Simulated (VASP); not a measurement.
Input of a VASP 6.6.1 run:

File INCAR:

```
PREC = Accurate
ENCUT = 520
EDIFF = 1E-6
ISMEAR = 0
SIGMA = 0.15
LREAL = False
LASPH = True
NELM = 60
ALGO = Normal
ISIF = 2
LWAVE = False
LCHARG = False
GGA = PS
NBANDS = 12
```

KPOINTS

```
regular mesh
0
Gamma
  18 18 18
```

File POSCAR:

```
Sc
1.0
    0.0000000000      2.3840250000      2.2137375000
    2.3840250000      0.0000000000      2.2137375000
    2.3840250000      2.3840250000      0.0000000000
Sc
1
Direct
    0.0000000000      0.0000000000      0.0000000000
```

Potentials or basis: VASP PAW PBE potentials, release 64 (Sc_sv).

Run with:

```bash
$ cat potpaw_PBE.64/Sc_sv/POTCAR > POTCAR
$ mpirun -np 1 vasp_std > vasp.out
```

Problem. What does it give for the pressure?

Solution. -3.1 GPa.

Problem. What does it give for the band gap on the k mesh?

Solution. Zero (an odd number of electrons rules out a gap without spin polarisation).

Stress tensor (GPa, compression positive):
```
-3.66  0.00  0.00
 0.00 -3.66  0.00
 0.00  0.00 -1.97
```

Caveat: the cell differs from its parent crystal (strain +0.050 along x and y, -0.025 along z); the cell stands under tension; the PAW data sets were made with another functional, which shifts forces and pressure a little.

Cost: the PBEsol single point behind this took 91 s of wall time on one MPI rank of AMD EPYC 7R13 (Zen 3). The host was shared, so the time is rough.
